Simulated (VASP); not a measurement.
# TaN (P-6m2) in VASP: further runs, part 2 of 2

VASP 6.6.1. Earlier steps stand in the parts before.

## 3. Single point, r2SCAN+U, collinear spin

POSCAR reads:

```
TaN
1.0
    2.9380011100      0.0000000000      0.0000000000
   -1.4690005500      2.5443836000      0.0000000000
    0.0000000000      0.0000000000      2.8830022100
Ta N
1 1
Direct
    0.3333333333      0.6666666667      0.5000000000
    0.0000000000      0.0000000000      0.0000000000
```

INCAR.step1 reads:

```
SYSTEM = TaN
PREC = Accurate
ENCUT = 660
ISMEAR = 0
SIGMA = 0.05
LREAL = .False.
LASPH = .True.
NELM = 200
ISPIN = 2
MAGMOM = 2 0
LMAXMIX = 4
LDAU = .True.
LDAUTYPE = 2
LDAUL = 2 -1
LDAUU = 2 0
LDAUJ = 0 0
NBANDS = 19
GGA = PE
ALGO = Normal
EDIFF = 1E-5
LWAVE = .True.
LCHARG = .False.
GGA_COMPAT = .False.
```

INCAR.step2 reads:

```
SYSTEM = TaN
PREC = Accurate
ENCUT = 660
EDIFF = 1E-6
ISMEAR = 0
SIGMA = 0.05
LREAL = .False.
LASPH = .True.
NELM = 200
ALGO = Normal
ISIF = 2
LWAVE = .False.
LCHARG = .False.
ISPIN = 2
MAGMOM = 2 0
LORBIT = 11
LMAXMIX = 4
LDAU = .True.
LDAUTYPE = 2
LDAUL = 2 -1
LDAUU = 2 0
LDAUJ = 0 0
LDAUPRINT = 1
METAGGA = R2SCAN
LMIXTAU = .True.
NBANDS = 19
ISTART = 1
GGA_COMPAT = .False.
```

KPOINTS reads:

```
Automatic mesh
0
Gamma
  7 7 7
  0 0 0
```

Potentials or basis: VASP PAW PBE potentials, release 64 (Ta_pv, N).

Started as:

```console
$ cat potpaw_PBE.64/Ta_pv/POTCAR potpaw_PBE.64/N/POTCAR > POTCAR
$ cp INCAR.step1 INCAR
$ mpirun -np 1 vasp_std > vasp.out
$ cp INCAR.step2 INCAR
$ mpirun -np 1 vasp_std > vasp.out
```

OUTCAR:

```text
SYSTEM = TaN
   PREC = Accurate
   ENCUT = 660
   EDIFF = 1E-6
   ISMEAR = 0
   LREAL = .False.
   LASPH = .True.
   NELM = 200
   ISIF = 2
   ISPIN = 2
   LORBIT = 11
   METAGGA = R2SCAN
   ISTART = 1

 ion  position               nearest neighbor table
   1  0.333  0.667  0.500-   2 2.23   2 2.23   2 2.23   2 2.23   2 2.23   2 2.23
   2  0.000  0.000  0.000-   1 2.23   1 2.23   1 2.23   1 2.23   1 2.23   1 2.23

  LATTYP: Found a hexagonal cell.
 ALAT       =     2.9380011100
 C/A-ratio  =     0.9812801636

  Lattice vectors:

 A1 = (   2.9380011100,   0.0000000000,   0.0000000000)
 A2 = (  -1.4690005500,   2.5443836000,   0.0000000000)
 A3 = (   0.0000000000,   0.0000000000,   2.8830022100)

Analysis of symmetry for initial positions (statically):
=====================================================================
 Subroutine PRICEL returns:
 Original cell was already a primitive cell.

 Routine SETGRP: Setting up the symmetry group for a
 hexagonal supercell.

 Subroutine GETGRP returns: Found 12 space group operations
 (whereof 12 operations were pure point group operations)
 out of a pool of 24 trial point group operations.

The static configuration has the point symmetry D_3h.

Analysis of symmetry for dynamics (positions and initial velocities):
=====================================================================
 Subroutine PRICEL returns:
 Original cell was already a primitive cell.

 Routine SETGRP: Setting up the symmetry group for a
 hexagonal supercell.

 Subroutine GETGRP returns: Found 12 space group operations
 (whereof 12 operations were pure point group operations)
 out of a pool of 24 trial point group operations.

The dynamic configuration has the point symmetry D_3h.

Analysis of structural, dynamic, and magnetic symmetry:
=====================================================================
 Subroutine PRICEL returns:
 Original cell was already a primitive cell.

 Routine SETGRP: Setting up the symmetry group for a
 hexagonal supercell.

 Subroutine GETGRP returns: Found 12 space group operations
 (whereof 12 operations were pure point group operations)
 out of a pool of 24 trial point group operations.

The overall configuration has the point symmetry D_3h.

 Subroutine INISYM returns: Found 12 space group operations
 (whereof 12 operations are pure point group operations),
 and found     1 'primitive' translations

----------------------------------------------------------------------------------------

                                     Primitive cell

  volume of cell :      21.5516

  direct lattice vectors                    reciprocal lattice vectors
     2.938001110  0.000000000  0.000000000     0.340367468  0.196511249  0.000000000
[... 114 lines left out ...]
   J (eV)           for each species LDAUJ =   0.0  0.0
   METAGGA = R2SCAN    functional components
   LHFCALC =     F    Hartree Fock is set to
   AEXX    =    0.0000 exact exchange contribution
   IVDW    =     0    specifies the selected vdW correction
   LEPSILON=     F    determine dielectric tensor
   LRPA    =     F    only Hartree local field effects (RPA)
 spin polarized calculation
 Gauss-broadening in eV      SIGMA  =   0.05
  energy-cutoff  :      660.00
  volume of cell :       21.55
 maximum number of plane-waves:       840
 NGX is ok and might be reduce to    28

 number of electron      15.9999999 magnetization      -0.0000000

atom =   1  type =  1  l = 2

 onsite density matrix

spin component  1

  0.2646  0.0000 -0.0000 -0.0000  0.0000
  0.0000  0.1816  0.0000  0.0000  0.0000
 -0.0000  0.0000  0.3099  0.0000  0.0000
 -0.0000  0.0000  0.0000  0.1816  0.0000
  0.0000  0.0000  0.0000  0.0000  0.2646

spin component  2

  0.2646  0.0000 -0.0000 -0.0000  0.0000
  0.0000  0.1816  0.0000  0.0000  0.0000
 -0.0000  0.0000  0.3099  0.0000  0.0000
 -0.0000  0.0000  0.0000  0.1816  0.0000
  0.0000  0.0000  0.0000  0.0000  0.2646

 occupancies and eigenvectors

  o =  0.1816  v =  0.0000  0.0000  0.0000  0.0000  0.0000 -0.0000  0.5330 -0.0000 -0.8461 -0.0000      0.0000  0.0000  0.0000  0.0000  0.0000  0.0000  0.0000  0.0000  0.0000  0.0000
  o =  0.1816  v =  0.0000  0.0000  0.0000  0.0000  0.0000  0.0000 -0.8461  0.0000 -0.5330  0.0000      0.0000  0.0000  0.0000  0.0000  0.0000  0.0000  0.0000  0.0000  0.0000  0.0000
  o =  0.1816  v = -0.0000  0.5330 -0.0000 -0.8461  0.0000  0.0000  0.0000  0.0000  0.0000  0.0000      0.0000  0.0000  0.0000  0.0000  0.0000  0.0000  0.0000  0.0000  0.0000  0.0000
  o =  0.1816  v =  0.0000 -0.8461  0.0000 -0.5330 -0.0000  0.0000  0.0000  0.0000  0.0000  0.0000      0.0000  0.0000  0.0000  0.0000  0.0000  0.0000  0.0000  0.0000  0.0000  0.0000
  o =  0.2646  v =  0.0000  0.0000  0.0000  0.0000  0.0000 -0.9991  0.0000 -0.0000  0.0000  0.0431      0.0000  0.0000  0.0000  0.0000  0.0000  0.0000  0.0000  0.0000  0.0000  0.0000
  o =  0.2646  v =  0.0000  0.0000  0.0000  0.0000  0.0000 -0.0431 -0.0000  0.0000  0.0000 -0.9991      0.0000  0.0000  0.0000  0.0000  0.0000  0.0000  0.0000  0.0000  0.0000  0.0000
  o =  0.2646  v = -0.9981 -0.0000 -0.0000  0.0000  0.0619  0.0000  0.0000  0.0000  0.0000  0.0000      0.0000  0.0000  0.0000  0.0000  0.0000  0.0000  0.0000  0.0000  0.0000  0.0000
  o =  0.2646  v = -0.0619  0.0000  0.0000 -0.0000 -0.9981  0.0000  0.0000  0.0000  0.0000  0.0000      0.0000  0.0000  0.0000  0.0000  0.0000  0.0000  0.0000  0.0000  0.0000  0.0000
  o =  0.3099  v =  0.0000  0.0000  0.0000  0.0000  0.0000 -0.0000  0.0000  1.0000  0.0000  0.0000      0.0000  0.0000  0.0000  0.0000  0.0000  0.0000  0.0000  0.0000  0.0000  0.0000
  o =  0.3099  v = -0.0000  0.0000  1.0000  0.0000  0.0000  0.0000  0.0000  0.0000  0.0000  0.0000      0.0000  0.0000  0.0000  0.0000  0.0000  0.0000  0.0000  0.0000  0.0000  0.0000

 number of electron      15.9999999 magnetization       0.0000000

 Free energy of the ion-electron system (eV)
  ---------------------------------------------------
  ext. energy  EPLUGINS =         0.00000000
  ---------------------------------------------------
  free energy    TOTEN  =       -58.57211747 eV

  energy without entropy =      -58.57185935  energy(sigma->0) =      -58.57198841

 E-fermi :   8.5481     XC(G=0): -14.3549

 val. band max:        8.5025981649   @ k =   0.0000   0.0000   0.4286
 cond. band min:       8.5781902692   @ k =   0.0000   0.0000   0.2857
 fundamental gap:      0.0755921044
 Fermi energy:         8.5481415150

 spin component 1

 k-point     1 :       0.0000    0.0000    0.0000
  band No.  band energies     occupation
      1     -28.0888      1.00000
      2     -27.8267      1.00000
      3     -27.8267      1.00000
      4     -10.4955      1.00000
      5       3.5976      1.00000
      6       3.5976      1.00000
[... 1049 lines left out ...]
     18      27.3138      0.00000
     19      32.6260      0.00000

 [... further k-points ...]

------------------------ aborting loop because EDIFF is reached ----------------------------------------

  FORCE on cell =-STRESS in cart. coord.  units (eV):
  Direction    XX          YY          ZZ          XY          YZ          ZX
  --------------------------------------------------------------------------------------
  -------------------------------------------------------------------------------------
  Total        1.0034830      1.0034830      1.1703241      0.0000000     -0.0000000      0.0000000
  in kB       74.6003867     74.6003868     87.0035985      0.0000001     -0.0000000      0.0000000
  external PRESSURE =      78.7347907 kB  Pullay stress =       0.0000000 kB

 VOLUME and BASIS-vectors are now :
 -----------------------------------------------------------------------------
  energy-cutoff  :      660.00
  volume of cell :       21.55
      direct lattice vectors                 reciprocal lattice vectors
     2.938001110  0.000000000  0.000000000     0.340367468  0.196511249  0.000000000
    -1.469000550  2.544383600  0.000000000     0.000000000  0.393022499  0.000000000
     0.000000000  0.000000000  2.883002210     0.000000000  0.000000000  0.346860643

 POSITION                                       TOTAL-FORCE (eV/Angst)
 -----------------------------------------------------------------------------------
      0.00000      1.69626      1.44150         0.000000     -0.000000      0.000000
      0.00000      0.00000      0.00000        -0.000000      0.000000      0.000000
 -----------------------------------------------------------------------------------
    total drift:                               -0.000000      0.000000     -0.000000

  FREE ENERGIE OF THE ION-ELECTRON SYSTEM (eV)
  ---------------------------------------------------
  free  energy   TOTEN  =       -58.5721174656 eV

  energy  without entropy=      -58.5718593476  energy(sigma->0) =      -58.57198841

 total charge

# of ion       s       p       d       tot
------------------------------------------
    1        0.319   6.275   2.354   8.948
    2        1.237   2.540   0.000   3.778
--------------------------------------------------
tot          1.556   8.815   2.354  12.725

 magnetization (x)

# of ion       s       p       d       tot
------------------------------------------
    1        0.000   0.000   0.000   0.000
    2       -0.000   0.000   0.000  -0.000
--------------------------------------------------
tot          0.000   0.000   0.000   0.000
```

Wall time 2.4 min (1 thread of Intel Xeon 8481C, shared host); peak memory 0.19 GiB.

Results:

| Quantity | Value |
| --- | --- |
| Free energy | -58.5721 eV |
| Pressure | 7.9 GPa |
| Band gap on the k mesh | zero (filled and empty bands overlap) |
| Net moment | 0.00 μB per cell |
| Valence electrons inside the program's atomic spheres | Ta 8.95; N 3.78 |

Stress tensor (GPa, compression positive):
```
7.46 0.00 0.00
0.00 7.46 0.00
0.00 0.00 8.70
```

Eigenvalues of the final occupation matrices:
```
    site  spin  trace               eigenvalues
site 1 d     1   1.20  0.18 0.18 0.26 0.26 0.31
site 1 d     2   1.20  0.18 0.18 0.26 0.26 0.31
```

Caveat: the cell stands under pressure; the PAW data sets were made with another functional, which shifts forces and pressure a little; spin-orbit coupling is left out, which moves the levels of the heavy elements.

The gap in the log of VASP goes by the Fermi energy; the results here count the filled bands.